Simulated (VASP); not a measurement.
# Sr7Ti8CdO23 (a cell with a defect) in VASP: relaxation of the atoms with PBEsol

Aim: the relaxation of the atoms of Sr7Ti8CdO23 (a cell with a defect) with PBEsol.

All numbers are computed with VASP 6.6.1; they aren't measurements. Logs are shortened: lines on timing, memory, paths and dates and some standing lists are left out, and cuts for length are marked.

## 1. The cell of the first run

The cell holds a defect, 39 atoms: a = 7.783 Å, b = 7.783 Å, c = 7.783 Å, α = 90.00°, β = 90.00°, γ = 90.00°.

## 2. Relaxation of the atoms, PBEsol, collinear spin

INCAR

```
SYSTEM = Sr7Ti8CdO23
ALGO = Normal ; EDIFF = 1E-7
EDIFFG = -0.03 ; ENCUT = 520
GGA = PS ; GGA_COMPAT = .FALSE.
IBRION = 2 ; ISIF = 2
ISMEAR = -1 ; ISPIN = 2
ISYM = -1 ; KPAR = 1
LASPH = .TRUE. ; LCHARG = .FALSE.
LMAXMIX = 4 ; LORBIT = 11
LREAL = Auto ; LWAVE = .FALSE.
MAGMOM = 0 0 0 0 0 0 0 0.333 0.333 0.333 0 0 0 0 0 0 0 0 0 0 0 0 0 0 0 0 0 0 0 0 0 0 0 0 0 0 0 0 0 ; NELECT = 317.0
NELM = 200 ; NELMIN = 4
NSW = 100 ; PREC = Accurate
SIGMA = 0.05
```

KPOINTS

```
explicit points
1
Reciprocal
  0.25000000   0.25000000   0.25000000 1
```

POSCAR

```
Sr7Ti8CdO23
1.0
    7.7828210000      0.0000000000      0.0000000000
    0.0000000000      7.7828210000      0.0000000000
    0.0000000000      0.0000000000      7.7828210000
Sr Cd Ti O
7 1 8 23
Direct
    0.0019040000      0.0046210000      0.9951860000
    0.9985590000      0.0009290000      0.4977620000
    0.9996800000      0.5018350000      0.0068410000
    0.0000170000      0.5011070000      0.5011430000
    0.4969650000      0.9959190000      0.0051020000
    0.5017160000      0.9980260000      0.5007930000
    0.4984130000      0.5032640000      0.0015540000
    0.5029030000      0.4976820000      0.4994220000
    0.2552480000      0.2499260000      0.2504650000
    0.2547200000      0.2486880000      0.7449720000
    0.2538820000      0.7483760000      0.2523080000
    0.2523380000      0.7453390000      0.7452970000
    0.7521110000      0.2449660000      0.2502870000
    0.7466210000      0.2486200000      0.7525950000
    0.7520040000      0.7489780000      0.2473250000
    0.7512450000      0.7491020000      0.7498450000
    0.2459870000      0.2436640000      0.5020490000
    0.2493690000      0.7502230000      0.0002430000
    0.2474240000      0.7510270000      0.5022710000
    0.7524110000      0.2545740000      0.9961530000
    0.7469840000      0.2450330000      0.4974640000
    0.7511160000      0.7551810000      0.9980420000
    0.7503080000      0.7533980000      0.5004300000
    0.0000310000      0.2493540000      0.2502230000
    0.0045060000      0.2468380000      0.7464420000
    0.9992320000      0.7496750000      0.2511030000
    0.9975740000      0.7486720000      0.7461870000
    0.5004250000      0.2482700000      0.2502380000
    0.4971270000      0.2491930000      0.7485630000
    0.4987300000      0.7481150000      0.2493330000
    0.5005900000      0.7434200000      0.7521700000
    0.2514300000      0.0028620000      0.2478940000
    0.2453980000      0.0004470000      0.7481930000
    0.2486710000      0.4991350000      0.2512300000
    0.2502950000      0.4959460000      0.7509420000
    0.7503630000      0.9975060000      0.2460630000
    0.7484690000      0.0014280000      0.7553740000
    0.7480990000      0.5009690000      0.2503440000
    0.7475930000      0.5034790000      0.7533690000
```

Potentials or basis: VASP PAW PBE potentials, release 64 (Sr_sv, Cd, Ti_sv, O).

Run with:

```console
$ cat potpaw_PBE.64/Sr_sv/POTCAR potpaw_PBE.64/Cd/POTCAR potpaw_PBE.64/Ti_sv/POTCAR potpaw_PBE.64/O/POTCAR > POTCAR
$ mpirun -np 4 vasp_std > vasp.out
```

OUTCAR:

```text
SYSTEM = Sr7Ti8CdO23
   EDIFF = 1E-7
   EDIFFG = -0.03
   ENCUT = 520
   GGA = PS
   IBRION = 2
   ISIF = 2
   ISMEAR = -1
   ISPIN = 2
   ISYM = -1
   LASPH = .TRUE.
   LORBIT = 11
   LREAL = Auto
   NELECT = 317.0
   NELM = 200
   NELMIN = 4
   NSW = 100
   PREC = Accurate

 ion  position               nearest neighbor table
   1  0.002  0.005  0.995-  33 2.70  25 2.70  37 2.72  20 2.75  24 2.75  22 2.75  18 2.76  32 2.76
                            36 2.77  27 2.78  26 2.81  14 3.33  13 3.35  10 3.36  16 3.38   9 3.39
   2  0.999  0.001  0.498-  17 2.70  25 2.72  21 2.73  23 2.73  24 2.73  33 2.74  26 2.74  19 2.75
                            36 2.75  27 2.76  32 2.77  37 2.79  13 3.32  15 3.37  10 3.38  16 3.38
   3  1.000  0.502  0.007-  26 2.71  34 2.72  20 2.72  38 2.72  24 2.73  18 2.74  22 2.76  39 2.78
                            35 2.79  27 2.79  25 2.84  15 3.30  11 3.35  13 3.36   9 3.38  16 3.38
   4  0.000  0.501  0.501-  27 2.71  19 2.74  34 2.74  26 2.74  25 2.75  35 2.75  23 2.76  24 2.77
                            38 2.77  17 2.77  39 2.78  21 2.80  12 3.33  16 3.35  15 3.37  11 3.37
   5  0.497  0.996  0.005-  32 2.69  30 2.71  18 2.72  36 2.72  22 2.73  28 2.74  37 2.76  31 2.78
                            33 2.80  29 2.81  20 2.83  11 3.32   9 3.33  15 3.34  13 3.37  14 3.39
   6  0.502  0.998  0.501-  21 2.71  23 2.71  29 2.75  28 2.76  19 2.76  30 2.76  37 2.76  17 2.76
                            32 2.77  36 2.77  33 2.77  31 2.78  10 3.33  11 3.35  12 3.35  14 3.36
   7  0.498  0.503  0.002-  31 2.69  30 2.71  18 2.73  39 2.74  38 2.74  35 2.75  34 2.75  20 2.77
                            28 2.77  22 2.78  29 2.79  11 3.33  12 3.35  15 3.35   9 3.35  16 3.37
   8  0.503  0.498  0.499-  38 2.72  21 2.73  29 2.74  31 2.74  28 2.74  39 2.74  30 2.75  34 2.77
                            23 2.77  35 2.77  19 2.80  17 2.81  10 3.34  12 3.34   9 3.34  14 3.35
   9  0.255  0.250  0.250-  28 1.91  32 1.92  34 1.94  17 1.96  24 1.99   5 3.33   8 3.34   7 3.35
                             6 3.36   3 3.38   2 3.38   1 3.39   4 3.40
  10  0.255  0.249  0.745-  29 1.89  17 1.89  35 1.93  33 1.93  25 1.95   6 3.33   8 3.34   1 3.36
                             4 3.37   2 3.38   7 3.39   5 3.39   3 3.46
  11  0.254  0.748  0.252-  30 1.91  34 1.94  19 1.95  18 1.96  32 1.98  26 1.98   5 3.32   7 3.33
                             6 3.35   3 3.35   4 3.37   2 3.39   1 3.44
  12  0.252  0.745  0.745-  19 1.89  31 1.93  35 1.94  27 1.98  18 1.98  33 1.99   4 3.33   8 3.34
                             7 3.35   6 3.35   5 3.39   2 3.40   3 3.41   1 3.41
  13  0.752  0.245  0.250-  21 1.92  36 1.93  24 1.93  28 1.96  20 1.98  38 1.99   2 3.32   1 3.35
                             6 3.36   3 3.36   5 3.37   4 3.39   7 3.42
  14  0.747  0.249  0.753-  20 1.90  37 1.92  29 1.94  39 1.98  21 1.99  25 2.01   1 3.33   8 3.35
                             6 3.36   7 3.38   2 3.39   5 3.39   4 3.40   3 3.42
  15  0.752  0.749  0.247-  26 1.92  38 1.93  36 1.93  22 1.94  23 1.97  30 1.97   3 3.30   5 3.34
                             7 3.35   2 3.37   4 3.37   6 3.38   1 3.40
  16  0.751  0.749  0.750-  39 1.91  27 1.92  22 1.93  23 1.94  31 1.95  37 1.96   4 3.35   6 3.36
                             7 3.37   2 3.38   1 3.38   3 3.38   5 3.40
  17  0.246  0.244  0.502-  10 1.89   9 1.96   2 2.70   6 2.76   4 2.77   8 2.81
  18  0.249  0.750  0.000-  11 1.96  12 1.98   5 2.72   7 2.73   3 2.74   1 2.76
  19  0.247  0.751  0.502-  12 1.89  11 1.95   4 2.74   2 2.75   6 2.76   8 2.80
  20  0.752  0.255  0.996-  14 1.90  13 1.98   3 2.72   1 2.75   7 2.77   5 2.83
  21  0.747  0.245  0.497-  13 1.92  14 1.99   6 2.71   2 2.73   8 2.73   4 2.80
  22  0.751  0.755  0.998-  16 1.93  15 1.94   5 2.73   1 2.75   3 2.76   7 2.78
[... 15 lines left out ...]
  38  0.748  0.501  0.250-  15 1.93  13 1.99   8 2.72   3 2.72   7 2.74   4 2.77
  39  0.748  0.503  0.753-  16 1.91  14 1.98   7 2.74   8 2.74   4 2.78   3 2.78

IMPORTANT INFORMATION: All symmetrisations will be switched off!
NOSYMM: (Re-)initialisation of all symmetry stuff for point group C_1.

----------------------------------------------------------------------------------------

                                     Primitive cell

  volume of cell :     471.4234

  direct lattice vectors                    reciprocal lattice vectors
     7.782821000  0.000000000  0.000000000     0.128488115  0.000000000  0.000000000
     0.000000000  7.782821000  0.000000000     0.000000000  0.128488115  0.000000000
     0.000000000  0.000000000  7.782821000     0.000000000  0.000000000  0.128488115

  length of vectors
     7.782821000  7.782821000  7.782821000     0.128488115  0.128488115  0.128488115

  position of ions in fractional coordinates (direct lattice)
     0.001904000  0.004621000  0.995186000
     0.998559000  0.000929000  0.497762000
     0.999680000  0.501835000  0.006841000
     0.000017000  0.501107000  0.501143000
     0.496965000  0.995919000  0.005102000
     0.501716000  0.998026000  0.500793000
[... 31 lines left out ...]
     0.748099000  0.500969000  0.250344000
     0.747593000  0.503479000  0.753369000

  ion indices of the primitive-cell ions
   primitive index   ion index
                 1           1
                 2           2
                 3           3
[... 78 lines left out ...]
   NUPDOWN=      -1.0000    fix difference up-down
   EMIN   =  10.00;   EMAX   =-10.00  energy-range for DOS
   EFERMI =   0.00;   METHOD = LEGACY
   ISMEAR =    -1;   SIGMA  =   0.05  broadening in eV -4-tet -1-fermi 0-gaus
   EFERMI_NEDOS =   21; number of points for ismear=-14 and -15
   IALGO  =     38    algorithm
   IMIX   =      4    mixing-type and parameters
     AMIX     =   0.40;   BMIX     =  1.00
     AMIX_MAG =   1.60;   BMIX_MAG =  1.00
  volume/ion in A,a.u.               =      12.09        81.57
  Fermi-wavevector in a.u.,A,eV,Ry     =   1.434248  2.710335 27.988095  2.057067
  Thomas-Fermi vector in A             =   2.553677
   LORBIT       =     11    0 simple, 1 ext, 2 COOP (PROOUT), +10 PAW based schemes
   GGA     = PS    functional components
   LHFCALC =     F    Hartree Fock is set to
   AEXX    =    0.0000 exact exchange contribution
   IVDW    =     0    specifies the selected vdW correction
   LEPSILON=     F    determine dielectric tensor
   LRPA    =     F    only Hartree local field effects (RPA)
 conjugate gradient relaxation of ions
 spin polarized calculation
  energy-cutoff  :      520.00
  volume of cell :      471.42
 maximum number of plane-waves:     12704
 NGX is ok and might be reduce to    60

--------------------------------------- Ionic step        1  -------------------------------------------

 number of electron     317.0000009 magnetization       0.0310859

 Free energy of the ion-electron system (eV)
  ---------------------------------------------------
  ext. energy  EPLUGINS =         0.00000000
  ---------------------------------------------------
  free energy    TOTEN  =      -312.55763681 eV

  energy without entropy =     -312.41871845  energy(sigma->0) =     -312.48817763

------------------------ aborting loop because EDIFF is reached ----------------------------------------

  FORCE on cell =-STRESS in cart. coord.  units (eV):
  Direction    XX          YY          ZZ          XY          YZ          ZX
  --------------------------------------------------------------------------------------
  -------------------------------------------------------------------------------------
  Total       11.8750608     11.5005944      9.8791084     -2.1399649     -2.1872290     -2.6516716
  in kB       40.3585261     39.0858664     33.5750916     -7.2728746     -7.4335063     -9.0119586
  external PRESSURE =      37.6731614 kB  Pullay stress =       0.0000000 kB
[... 200 lines left out ...]
  FREE ENERGIE OF THE ION-ELECTRON SYSTEM (eV)
  ---------------------------------------------------
  free  energy   TOTEN  =      -312.8318667686 eV

  energy  without entropy=     -312.6914570872  energy(sigma->0) =     -312.76166193

[... ionic steps 4 to 41 ...]

--------------------------------------- Ionic step       42  -------------------------------------------

 number of electron     317.0000019 magnetization      -0.0010422

------------------------ aborting loop because EDIFF is reached ----------------------------------------
[... 143 lines left out ...]
--------------------------------------- Ionic step       44  -------------------------------------------

 number of electron     317.0000016 magnetization       0.0017812

 Free energy of the ion-electron system (eV)
  ---------------------------------------------------
  ext. energy  EPLUGINS =         0.00000000
  ---------------------------------------------------
  free energy    TOTEN  =      -313.22989168 eV

  energy without entropy =     -313.09229697  energy(sigma->0) =     -313.16109433

 E-fermi :   6.4585     XC(G=0): -11.5258

 val. band max:        5.7117182393   @ k =   0.2500   0.2500   0.2500
 cond. band min:       6.5115655856   @ k =   0.2500   0.2500   0.2500
 fundamental gap:      0.7998473463
 Fermi energy:         6.4584725711

 spin component 1

 k-point     1 :       0.2500    0.2500    0.2500
  band No.  band energies     occupation
      1     -52.1391      1.00000
      2     -52.0350      1.00000
      3     -52.0268      1.00000
      4     -51.9993      1.00000
      5     -51.9962      1.00000
      6     -51.9495      1.00000
[... 162 lines left out ...]
    169       7.6286      0.00000
    170       7.6457      0.00000
 Fermi energy:         6.4584725711

 spin component 2

 k-point     1 :       0.2500    0.2500    0.2500
  band No.  band energies     occupation
      1     -52.1390      1.00000
      2     -52.0348      1.00000
      3     -52.0266      1.00000
      4     -51.9991      1.00000
      5     -51.9959      1.00000
      6     -51.9491      1.00000
[... 162 lines left out ...]
    169       7.6289      0.00000
    170       7.6459      0.00000
 [bands above 170 left out]

------------------------ aborting loop because EDIFF is reached ----------------------------------------

  FORCE on cell =-STRESS in cart. coord.  units (eV):
  Direction    XX          YY          ZZ          XY          YZ          ZX
  --------------------------------------------------------------------------------------
  -------------------------------------------------------------------------------------
  Total       13.7034354     13.7962812     16.1475861     -3.5414536     -4.3071809     -4.4259026
  in kB       46.5724317     46.8879770     54.8791106    -12.0359677    -14.6383648    -15.0418517
  external PRESSURE =      49.4465064 kB  Pullay stress =       0.0000000 kB
[... 54 lines left out ...]
  FREE ENERGIE OF THE ION-ELECTRON SYSTEM (eV)
  ---------------------------------------------------
  free  energy   TOTEN  =      -313.2298916796 eV

  energy  without entropy=     -313.0922969739  energy(sigma->0) =     -313.16109433

 reached required accuracy - stopping structural energy minimisation

 total charge

# of ion       s       p       d       tot
------------------------------------------
    1        2.001   5.770   0.232   8.004
    2        2.003   5.776   0.244   8.023
    3        2.003   5.775   0.248   8.027
    4        2.000   5.760   0.220   7.980
    5        2.003   5.775   0.247   8.026
    6        1.999   5.760   0.219   7.978
[... 31 lines left out ...]
   38        1.564   3.476   0.000   5.040
   39        1.562   3.479   0.000   5.041
--------------------------------------------------
tot         68.447 170.924  26.088 265.459

 magnetization (x)

# of ion       s       p       d       tot
------------------------------------------
    1        0.000   0.000   0.000   0.000
    2       -0.000  -0.000   0.000   0.000
    3       -0.000  -0.000   0.000   0.000
    4        0.000   0.000   0.000   0.000
    5       -0.000  -0.000   0.000   0.000
    6        0.000   0.000   0.000   0.000
[... 31 lines left out ...]
   38       -0.000  -0.000   0.000  -0.000
   39       -0.000  -0.000   0.000  -0.000
--------------------------------------------------
tot          0.000  -0.000   0.002   0.002
```

Run time: 66 min. Hardware: 4 MPI ranks of Intel Xeon Platinum 8275CL at 3.00GHz (Skylake/Cascade Lake), shared host; peak memory 0.33 GiB.

What came out:

| Quantity | Value |
| --- | --- |
| Free energy | -313.2299 eV |
| Energy gained by relaxing | 17.2 meV/atom |
| Ionic steps | 44 |
| Largest force after relaxing | 0.029 eV/Å |
| Net moment | 0.00 μB per cell |
| Valence electrons inside the program's atomic spheres | Sr 8.00, 8.02, 8.03, 7.98 (each value once); Cd 10.30; Ti 10.47, 10.49, 10.38, 10.36, 10.41, 10.42 (each value once); O 5.08, 5.05, 5.02, 5.01, 5.03, 5.04 (each value once) |

Forces in eV/Å, atoms in the order of the input:
```
Sr   0.011  0.005 -0.007
Sr  -0.002 -0.009 -0.003
Sr   0.014 -0.002  0.006
Sr   0.010 -0.003  0.009
Sr  -0.003  0.001  0.006
Sr  -0.003  0.001  0.010
Sr   0.010  0.011 -0.001
Cd   0.009  0.006 -0.016
Ti   0.010 -0.009 -0.008
Ti  -0.002  0.010  0.027
Ti  -0.002 -0.001 -0.001
Ti  -0.002  0.002  0.003
Ti  -0.014  0.001 -0.001
Ti   0.008  0.002  0.005
Ti   0.007  0.004 -0.007
Ti  -0.006  0.012  0.008
O    0.001  0.019 -0.017
O   -0.016 -0.005 -0.004
O   -0.001  0.000 -0.005
O   -0.005 -0.016 -0.015
O    0.001 -0.011  0.002
O    0.007  0.012 -0.006
O   -0.001 -0.009 -0.008
O    0.014 -0.004  0.013
O   -0.015 -0.007  0.003
O    0.001  0.010 -0.001
O    0.004 -0.001 -0.012
O   -0.016 -0.002  0.010
O   -0.001 -0.010 -0.005
O   -0.005 -0.003 -0.007
O   -0.015 -0.005  0.010
O    0.000  0.006  0.017
O   -0.008 -0.022  0.003
O    0.002  0.013  0.007
O    0.000 -0.001 -0.004
O    0.016  0.000  0.002
O    0.000  0.006 -0.015
O   -0.006  0.002 -0.010
O    0.000 -0.005  0.013
```

Step by step:
```
step  energy change (eV)  largest force (eV/Å)  pressure (GPa)
   1              0.0000                1.2974            3.77
   3             -0.2742                0.6863            4.01
   5             -0.4406                0.5671            4.43
   7             -0.5349                0.2838            4.42
   9             -0.5689                0.2249            4.36
  11             -0.5883                0.1795            4.40
  13             -0.5980                0.2013            4.47
  15             -0.6050                0.1227            4.53
  17             -0.6107                0.1499            4.58
  19             -0.6151                0.0914            4.66
  21             -0.6193                0.1104            4.70
  23             -0.6247                0.1864            4.80
  25             -0.6317                0.1563            4.84
  27             -0.6350                0.1710            4.88
  29             -0.6451                0.1586            4.90
  31             -0.6529                0.1720            4.93
  33             -0.6576                0.1553            4.95
  35             -0.6631                0.0935            4.94
  37             -0.6664                0.0871            4.92
  39             -0.6689                0.1057            4.91
  41             -0.6704                0.0758            4.92
  43             -0.6716                0.0477            4.94
  44             -0.6723                0.0289            4.94
```

Final structure:
```cif
data_structure
_symmetry_space_group_name_H-M 'P 1'
_symmetry_Int_Tables_number 1
_cell_length_a 7.7828
_cell_length_b 7.7828
_cell_length_c 7.7828
_cell_angle_alpha 90.000
_cell_angle_beta 90.000
_cell_angle_gamma 90.000
_cell_volume 471.42
loop_
_atom_site_label
_atom_site_type_symbol
_atom_site_fract_x
_atom_site_fract_y
_atom_site_fract_z
_atom_site_occupancy
Sr1 Sr 0.99525 0.99451 0.99807 1
Sr2 Sr 0.99050 0.98898 0.49822 1
Sr3 Sr 0.99252 0.50800 0.00022 1
Sr4 Sr 0.98642 0.50745 0.50204 1
Sr5 Sr 0.50895 0.99178 0.99989 1
Sr6 Sr 0.50831 0.98640 0.50181 1
Sr7 Sr 0.50788 0.50619 0.99958 1
Cd1 Cd 0.49534 0.49449 0.49370 1
Ti1 Ti 0.27633 0.27578 0.27852 1
Ti2 Ti 0.24788 0.24786 0.73166 1
Ti3 Ti 0.25027 0.76690 0.24691 1
Ti4 Ti 0.24920 0.74710 0.75386 1
Ti5 Ti 0.76795 0.24942 0.24692 1
Ti6 Ti 0.74754 0.24839 0.75393 1
Ti7 Ti 0.74791 0.74708 0.25056 1
Ti8 Ti 0.74718 0.74640 0.74799 1
O1 O 0.21120 0.21389 0.50707 1
O2 O 0.24704 0.75606 0.99967 1
O3 O 0.24515 0.76494 0.50179 1
O4 O 0.75496 0.25061 0.99989 1
O5 O 0.76609 0.24138 0.50179 1
O6 O 0.75079 0.74675 0.99929 1
O7 O 0.74936 0.75255 0.49921 1
O8 O 0.00710 0.25253 0.23544 1
O9 O 0.00877 0.25051 0.78266 1
O10 O 0.00028 0.74814 0.25319 1
O11 O 0.99887 0.75047 0.74728 1
O12 O 0.49551 0.24089 0.20641 1
O13 O 0.49609 0.24394 0.77170 1
O14 O 0.49950 0.75484 0.24555 1
O15 O 0.49848 0.75310 0.75139 1
O16 O 0.25123 0.00623 0.23677 1
O17 O 0.25167 0.00835 0.78039 1
O18 O 0.24441 0.49400 0.20312 1
O19 O 0.24396 0.49584 0.77195 1
O20 O 0.75195 0.99922 0.24934 1
O21 O 0.75063 0.99840 0.75086 1
O22 O 0.75401 0.49867 0.24903 1
O23 O 0.75399 0.49774 0.74755 1
```

Levels at points of the mesh, in eV from the Fermi level:
Spin up:
```tsv
k point	band 155	band 156	band 157	band 158	band 159	band 160	band 161	band 162
(0.25, 0.25, 0.25)	-2.96	-2.86	-2.82	-0.75	0.05	0.10	0.11	0.20
```
Spin down:
```
           k point  band 156  band 157  band 158  band 159  band 160  band 161
(0.25, 0.25, 0.25)     -2.86     -2.82     -0.75      0.05      0.10      0.11
```

Caveat: the cell carries a net charge on a neutralising background, which shifts energy and pressure; the cell is charged against a uniform background, so pressure and absolute levels hang on convention; the PAW data sets were made with another functional, which shifts forces and pressure a little.
